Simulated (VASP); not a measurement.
Write the native input for VASP 6.6.1 that does the following.

```
Task                               : single point
Functional                         : PBE-based global hybrid with 50 % exact exchange
Potentials or basis                : VASP PAW PBE potentials, release 64 (Mg, N, Cl)
Cutoff                             : 520 eV
k mesh                             : 4 × 4 × 4
Occupations                        : gaussian, width 0.01 eV
Spin                               : no spin polarisation
Dipole correction                  : no
Grid for exact exchange (PRECFOCK) : Normal
Share of exact exchange            : 0.5
Further INCAR settings             : ALGO = Normal; EDIFF = 1e-06; NBANDS = 16
```

Mg2NCl:

```
Mg N Cl
1.0
     1.64661    0.95067    5.93796
    -1.64661    0.95067    5.93796
     0.00000   -1.90134    5.93796
Mg N Cl
2 1 1
Direct
  0.22291 0.22291 0.22291
  0.77709 0.77709 0.77709
  0.50000 0.50000 0.50000
  0.00000 0.00000 0.00000
```

These files were run (other wordings do the same):

POSCAR

```
Mg2NCl
1.0
    1.6466125277      0.9506721861      5.9379615109
   -1.6466125277      0.9506721861      5.9379615109
    0.0000000000     -1.9013443722      5.9379615109
Mg N Cl
2 1 1
Direct
    0.2229104120      0.2229104120      0.2229104120
    0.7770895880      0.7770895880      0.7770895880
    0.5000000000      0.5000000000      0.5000000000
    0.0000000000      0.0000000000      0.0000000000
```

INCAR.step1

```
PREC = Accurate
ENCUT = 520
EDIFF = 1E-5
ISMEAR = 0
SIGMA = 0.01
LREAL = False
LASPH = True
NELM = 80
ALGO = Normal
ISIF = 2
LWAVE = True
NBANDS = 16
GGA = PE
```

INCAR.step2

```
PREC = Accurate
ENCUT = 520
EDIFF = 1E-6
ISMEAR = 0
SIGMA = 0.01
LREAL = False
LASPH = True
NELM = 80
ALGO = Normal
ISIF = 2
LWAVE = False
LCHARG = True
GGA = PE
LHFCALC = True
AEXX = 0.5
PRECFOCK = Normal
LELF = True
LVHAR = True
NBANDS = 16
ISTART = 1
```

KPOINTS

```
regular mesh
0
Gamma
  4 4 4
```

Potentials or basis: VASP PAW PBE potentials, release 64 (Mg, N, Cl).

Command:

```console
$ cat potpaw_PBE.64/Mg/POTCAR potpaw_PBE.64/N/POTCAR potpaw_PBE.64/Cl/POTCAR > POTCAR
$ cp INCAR.step1 INCAR
$ mpirun -np 1 vasp_std > vasp.out
$ cp INCAR.step2 INCAR
$ mpirun -np 1 vasp_std > vasp.out
```

It gave:

- Pressure: -3.1 GPa
- Largest force: 0.254 eV/Å
- Band gap on the k mesh: 6.39 eV

Caveat: the k points lie up to 0.56 Å⁻¹ apart; the PAW data sets were made with another functional, which shifts forces and pressure a little.

It took 67 min on 1 thread of Intel(R) Xeon(R) Platinum 8124M CPU @ 3.00GHz (Skylake/Cascade Lake) (shared host), peak memory 0.34 GiB.
